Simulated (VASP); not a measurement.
Write the native input for VASP 6.6.1 that does the following.

```yaml
Task: single point
Functional: PBE
Potentials_or_basis: VASP PAW PBE potentials, release 64 (Zn, S)
Cutoff: 500 eV
k_mesh: 9 × 9 × 6
Occupations: gaussian, width 0.02 eV
Spin: no spin polarisation
Dipole_correction: no
Further_INCAR_settings: ALGO = Normal; EDIFF = 1e-06; NBANDS = 26
```

The structure of ZnS lies in POSCAR:

```
ZnS
1.0
    3.8000000000      0.0000000000      0.0000000000
   -1.9000000000      3.2908965000      0.0000000000
    0.0000000000      0.0000000000      6.2300000000
Zn S
2 2
Direct
    0.3333333000      0.6666667000      0.0000000000
    0.6666667000      0.3333333000      0.5000000000
    0.3333333000      0.6666667000      0.3770000000
    0.6666667000      0.3333333000      0.8770000000
```

One way to write it, as run:

INCAR

```
SYSTEM = ZnS
  PREC = Accurate
  ENCUT = 500
  EDIFF = 1E-6
  ISMEAR = 0
  SIGMA = 0.02
  LREAL = .FALSE.
  LASPH = .TRUE.
  NELM = 120
  ALGO = Normal
  ISIF = 2
  LWAVE = .FALSE.
  LCHARG = .TRUE.
  GGA = PE
  LELF = .TRUE.
  LVHAR = .TRUE.
  NBANDS = 26
  GGA_COMPAT = .FALSE.
```

KPOINTS

```
Automatic mesh
0
G
  9 9 6
  0 0 0
```

Potentials or basis: VASP PAW PBE potentials, release 64 (Zn, S).

Run with:

```sh
$ cat potpaw_PBE.64/Zn/POTCAR potpaw_PBE.64/S/POTCAR > POTCAR
$ mpirun -np 1 vasp_std > vasp.out
```

Results of the run:

The pressure is 2.9 GPa and the largest force is 0.096 eV/Å. The band gap on the k mesh is 2.25 eV.

Wall time 63 s on 1 thread of Intel(R) Xeon(R) Processor (Emerald Rapids), on a shared host, peak memory 0.23 GiB.
